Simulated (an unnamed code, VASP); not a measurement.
# Co5Ru: VASP beside the unnamed code

File INCAR:

```
SYSTEM = Co5Ru
  PREC = Accurate
  ENCUT = 600
  EDIFF = 1E-7
  ISMEAR = 0
  SIGMA = 0.1
  LREAL = .FALSE.
  LASPH = .TRUE.
  NELM = 150
  ALGO = Fast
  ISIF = 3
  LWAVE = .FALSE.
  LCHARG = .FALSE.
  ISPIN = 2
  MAGMOM = 3 3 3 3 3 0
  LORBIT = 11
  LMAXMIX = 4
  GGA = PE
  IBRION = 2
  NSW = 90
  EDIFFG = -0.04
```

Contents of KPOINTS:

```
regular mesh
0
G
  6 6 4
  0 0 0
```

The input POSCAR:

```
Co5Ru
1.0
    4.3472457800      0.0000000000      0.0000000000
   -2.1736228900      3.7648252800      0.0000000000
    0.0000000000      0.0000000000      4.0132665400
Co Ru
5 1
Direct
    0.6666666700      0.3333333300      0.0000000000
    0.3333333300      0.6666666700      0.0000000000
    0.0000000000      0.3333333300      0.5000000000
    0.6666666700      0.6666666700      0.5000000000
    0.3333333300      0.0000000000      0.5000000000
    0.0000000000      0.0000000000      0.0000000000
```

Input for the unnamed code:

```yaml
crystal:
  lattice:
    - [4.34724578, 0.0, 0.0]
    - [-2.17362289, 3.76482528, 0.0]
    - [0.0, 0.0, 4.01326654]
  atoms:
    - { symbol: Co, position: [0.66666667, 0.33333333, 0.0], spin: 3.0 }
    - { symbol: Co, position: [0.33333333, 0.66666667, 0.0], spin: 3.0 }
    - { symbol: Co, position: [0.0, 0.33333333, 0.5], spin: 3.0 }
    - { symbol: Co, position: [0.66666667, 0.66666667, 0.5], spin: 3.0 }
    - { symbol: Co, position: [0.33333333, 0.0, 0.5], spin: 3.0 }
    - { symbol: Ru, position: [0.0, 0.0, 0.0] }
basis:
  ecutwfc: 420
kpoints:
  mp_grid: { grid: [6, 6, 4] }
hamiltonian:
  xc: pbe
scf:
  occupations: { method: gaussian, width: 0.1 }
  lower_state_search: "off"
output:
  forces: true
  stress: true
  eigenvalues: true
  populations: true
magnetization:
  spin_polarized: true
relax:
  adjacent_minimum: "off"
  f_tol: 0.04
  max_steps: 70
  cell: { stress_tol: 0.4 }
```

Alike in both runs: task relaxation of cell and atoms; functional PBE; k mesh 6 × 6 × 4; occupations gaussian, width 0.1 eV; collinear spin.

|  | VASP | unnamed code |
| --- | --- | --- |
| version | VASP 6.6.1 | unnamed code |
| potentials or method | VASP PAW PBE potentials, release 64 (Co, Ru_pv) | scalar-relativistic, plane waves, PAW |
| plane-wave cutoff (eV) | 600 | 420 |
| valence electrons in the cell | 59 | 101 |

|  | VASP | unnamed code | unnamed code less VASP |
| --- | --- | --- | --- |
| gap on the k mesh at the Fermi level, each at its own relaxed structure (eV) | none | none | - |
| net moment per atom (μB) | 1.21 | 1.24 | +0.026 |
| size of the moment on the site where the two differ most (μB) | 1.55 | 1.62 | +0.072 |
| relaxed volume (Å³/atom) | 11.29 | 11.34 | +0.046 |
| relaxed length of the cell vector where the two differ most in proportion (Å) | 4.379 | 4.388 | +0.0095 |

Site moments also hang on the region over which each program counts them. A gap of «none» marks a metal or a gap that the smearing closes. VASP's potentials hold 59 valence electrons a cell and the unnamed code's 101, so a difference there can come from the potentials and not from the codes.

The k mesh is coarse, so the values compare programs but aren't converged.

How long it took:

|  | VASP | unnamed code |
| --- | --- | --- |
| wall time | not given | 77 s |
| run on | 1 core | 4 threads |
| processor | AMD EPYC 7R13 (Zen 3) | Intel Xeon at 2.5 GHz (Skylake/Cascade Lake) |
| launch command | `mpirun -np 1 vasp_std > vasp.out` | `dft run input.yaml --threads 4 --pin off --max-ram 8192MiB --backend cpu --events-out ev --progress --plain --runs-dir out` |

Each time is that of a single run on a shared host, so it is rough. The unnamed code's time covers its whole relaxation, of 5 steps. The unnamed code was a development build.
